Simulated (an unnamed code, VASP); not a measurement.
# LaSiO in VASP and in the unnamed code

```xyz
6
Lattice="4.1518 0.0000 0.0000 0.0000 4.1518 0.0000 0.0000 0.0000 6.5526" Properties=species:S:1:pos:R:3 pbc="T T T"
La    0.0000    0.0000    0.0000
La    2.0759    2.0759    0.0000
Si    2.0759    0.0000    4.4492
Si    0.0000    2.0759    2.1034
O     2.0759    0.0000    1.1467
O     0.0000    2.0759    5.4059
```

Change from the starting cell: species swapped into the GdSiRu type (P4/nmm, No. 129).

Alike in both runs: task relaxation of cell and atoms; functional PBE; k mesh 4 × 4 × 4; occupations gaussian, width 0.1 eV; no spin polarisation.

|  | VASP | unnamed code |
| --- | --- | --- |
| version | VASP 6.6.1 | unnamed code |
| potentials or method | VASP PAW PBE potentials, release 64 (La, Si, O) | scalar-relativistic, plane waves, PAW |
| plane-wave cutoff (eV) | 600 | 420 |
| valence electrons in the cell | 42 | 42 |

|  | VASP | unnamed code | unnamed code less VASP |
| --- | --- | --- | --- |
| gap on the k mesh at the Fermi level, each at its own relaxed structure (eV) | none | none | - |
| relaxed volume (Å³/atom) | 18.69 | 18.83 | +0.133 |
| relaxed length of the cell vector where the two differ most in proportion (Å) | 4.991 | 5.020 | +0.0288 |

A gap of «none» marks a metal or a gap that the smearing closes.

The k mesh is coarse, so the values compare programs but aren't converged. Neither program's run includes spin-orbit coupling.

Time and hardware:

- unnamed code: 200 s of wall time on 1 thread of an Intel Xeon at 2.5 GHz (Skylake/Cascade Lake), started by `dft run input.yaml --threads 1 --pin off --max-ram 2560MiB --backend cpu --events-out ev --progress --plain --runs-dir out`.

Each time is that of a single run on a host shared with other jobs, which can slow it. The unnamed code's time covers its whole relaxation, of 17 steps. The unnamed code was a development build. These times show the scale of the cost.
